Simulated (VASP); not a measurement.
A run of VASP 6.6.1 is set up as follows.

File INCAR:

```
SYSTEM = MnO
  PREC = Accurate
  ENCUT = 600
  EDIFF = 1E-7
  ISMEAR = 0
  SIGMA = 0.05
  LREAL = .FALSE.
  LASPH = .TRUE.
  NELM = 80
  ALGO = Normal
  ISIF = 4
  LWAVE = .FALSE.
  LCHARG = .FALSE.
  GGA = PE
  IBRION = 2
  NSW = 60
  EDIFFG = -0.01
```

KPOINTS

```
regular mesh
0
G
  14 14 14
  0 0 0
```

The input POSCAR:

```
MnO
1.0
    1.5644190018      0.9032177332      2.0673389961
   -1.5644190018      0.9032177332      2.0673389961
    0.0000000000     -1.8064354623      2.0673389979
Mn O
1 1
Direct
    1.0000000000      0.0000000000      0.0000000000
    0.5000000000      0.5000000000      0.5000000000
```

Potentials or basis: VASP PAW PBE potentials, release 64 (Mn_pv, O).

Run with:

```bash
$ cat potpaw_PBE.64/Mn_pv/POTCAR potpaw_PBE.64/O/POTCAR > POTCAR
$ mpirun -np 1 vasp_std > vasp.out
```

(1) Estimate the band gap on the k mesh.

## Answers

(1) zero (an odd number of electrons rules out a gap without spin polarisation).

Caveat: an odd number of electrons without spin polarisation forces a metal; a magnetic or distorted state may lie lower; the run has no spin polarisation; semilocal functionals often make such compounds metallic where correlation or magnetic order opens a gap, which also shifts bond lengths.

Cost: the PBE cell relaxation behind this (2 atoms in its input) took 98 s of wall time on one MPI rank of Intel Xeon Platinum 8259CL (Skylake/Cascade Lake). The host was shared with other jobs, which can slow a run.
